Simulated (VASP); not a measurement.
Write the native input for VASP 6.6.1 that does the following.

```
Task                   : single point
Functional             : PBE
Dispersion             : D3(BJ)
Potentials or basis    : VASP PAW PBE potentials, release 64 (C, Cl, H)
Cutoff                 : 520 eV
k mesh                 : 1 × 1 × 1
Occupations            : fermi-dirac, width 0.05 eV
Spin                   : no spin polarisation
Dipole correction      : no
Further INCAR settings : LREAL = Auto; ALGO = Normal; EDIFF = 1e-06; NBANDS = 82
```

The structure of H3CCl lies in POSCAR:

```
H3CCl
1.0
    8.3815160000      0.0000000000      0.0000000000
    0.0000000000      8.3815160000      0.0000000000
    0.0000000000      0.0000000000      8.3815160000
C Cl H
8 8 24
Direct
    0.2114414624      0.0324762251      0.7004222148
    0.1379225429      0.5943793462      0.9383147392
    0.7234967994      0.1206345010      0.0574478412
    0.7180562562      0.7063042056      0.4665027186
    0.2448840997      0.5033099024      0.3235691491
    0.5566415431      0.5549712009      0.8903401246
    0.2419252078      0.0998745334      0.2728504008
    0.8530318382      0.3261581795      0.6587471765
    0.4267008498      0.0264510621      0.7255370031
   -0.0470439954      0.6657626138      1.0111893839
    0.7934841382      0.1089778985      0.2670638581
    0.8555015584      0.7371578125      0.6336681813
    0.3356910611      0.4393954507      0.5014128709
    0.5537184443      0.6590931760      1.0805205168
    0.3406185707     -0.0833142835      0.2135055281
    0.8156877586      0.1076296937      0.6842676194
    0.1886174291      0.1206464320      0.6027668503
    0.1742763481     -0.0909620646      0.6658938550
    0.1498535587      0.0660262416      0.8119175576
    0.2327860497      0.6715491565      0.9817555678
    0.1406428145      0.4674691309      0.9803477080
    0.1231042212      0.5906568692      0.8070258411
    0.7134031600      0.2421757591      0.0317842261
    0.8145065881      0.0632821079     -0.0191134873
    0.6055945010      0.0524606766      0.0516612985
    0.6270822605      0.6263425376      0.5035604537
    0.6558360087      0.8180262377      0.4321413930
    0.7815411914      0.6466610575      0.3673201841
    0.1910752184      0.6181817227      0.3394016071
    0.3287352789      0.5052546580      0.2286101941
    0.1402252289      0.4235033376      0.2986213950
    0.4781593211      0.6317114947      0.8140293474
    0.6798054194      0.5607100195      0.8468515720
    0.5105758910      0.4281206407      0.9089883024
    0.2640453111      0.1742644171      0.1699573204
    0.1210640175      0.0515061953      0.2988480843
    0.3033818703      0.1413348134      0.3800505780
    0.7384702242      0.3857416725      0.6459213345
    0.8967948042      0.3708636958      0.7697891408
    0.9330173682      0.3526450346      0.5614139495
```

One way to write it, as run:

INCAR

```
PREC = Accurate ; ENCUT = 520
EDIFF = 1E-6 ; ISMEAR = -1
SIGMA = 0.05 ; LREAL = Auto
LASPH = T ; NELM = 120
ALGO = Normal ; ISIF = 2
LWAVE = F ; LCHARG = F
GGA = PE ; IVDW = 12
NBANDS = 82 ; GGA_COMPAT = F
```

KPOINTS

```
Automatic mesh
0
Gamma
  1 1 1
```

Potentials or basis: VASP PAW PBE potentials, release 64 (C, Cl, H).

The run is started by

```sh
$ cat potpaw_PBE.64/C/POTCAR potpaw_PBE.64/Cl/POTCAR potpaw_PBE.64/H/POTCAR > POTCAR
$ mpirun -np 1 vasp_gam > vasp.out
```

Results of the run:

```
Pressure                   : -0.8 GPa
Largest force              : 2.841 eV/Å
Band gap on the k mesh     : 5.23 eV
Dispersion energy per atom : -0.054 eV
```

Caveat: the k points lie up to 0.75 Å⁻¹ apart.

Run time: 100 s on 1 thread of Intel(R) Xeon(R) Processor (Emerald Rapids), on a shared host, peak memory 0.54 GiB.
